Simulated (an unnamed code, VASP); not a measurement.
Two plane-wave programs on ZnS

```
Zn S
1.0
     3.84924    0.00000    0.00000
    -1.92462    3.33354    0.00000
     0.00000    0.00000   25.14313
Zn S
8 8
Cartesian
  0.0000 0.0000 0.0002
  0.0000 2.2224 3.1447
  1.9246 1.1112 6.2855
  0.0000 0.0000 9.4267
  0.0000 2.2224 12.5718
  0.0000 0.0000 15.7163
  1.9246 1.1112 18.8571
  0.0000 2.2224 21.9982
  0.0000 0.0000 2.3596
  0.0000 2.2224 5.5011
  1.9246 1.1112 8.6422
  0.0000 0.0000 11.7833
  0.0000 2.2224 14.9312
  0.0000 0.0000 18.0726
  1.9246 1.1112 21.2138
  0.0000 2.2224 24.3549
```

Alike in both runs: functional PBE; k mesh 9 × 9 × 2; occupations gaussian, width 0.03 eV; no spin polarisation.

The unnamed code relaxed the structure, and its values are those at the end. VASP's run is a single point on that final structure, the one shown.

|  | VASP | unnamed code |
| --- | --- | --- |
| version | VASP 6.6.1 | unnamed code |
| potentials or method | VASP PAW PBE potentials, release 64 (Zn, S), cutoff 400 eV | scalar-relativistic, plane waves, PAW |
| valence electrons in the cell | 144 | 144 |

The unnamed code gave:

```
gap on the k mesh at the Fermi level (eV) : 2.03
least direct gap on the mesh (eV)         : 2.03
```

Question: What did VASP give for the same quantities?

Answer: gap on the k mesh at the Fermi level (eV): 2.04; least direct gap on the mesh (eV): 2.04.

Run times:

|  | unnamed code | VASP |
| --- | --- | --- |
| wall time | 44 s | not given |
| run on | 4 threads | 1 core |
| processor | Intel Xeon Platinum 8375C (Ice Lake) | Intel Xeon 8259CL |
| launch command | `dft run input.yaml --threads 4 --pin off --max-ram 10240MiB --backend cpu --events-out ev --progress --plain --runs-dir out` | `mpirun -np 1 vasp_std > vasp.out` |

Each run was timed once on a shared host, so it is rough. The unnamed code's time covers its whole relaxation, of 2 steps. The unnamed code was a development build. These times show the scale of the cost.
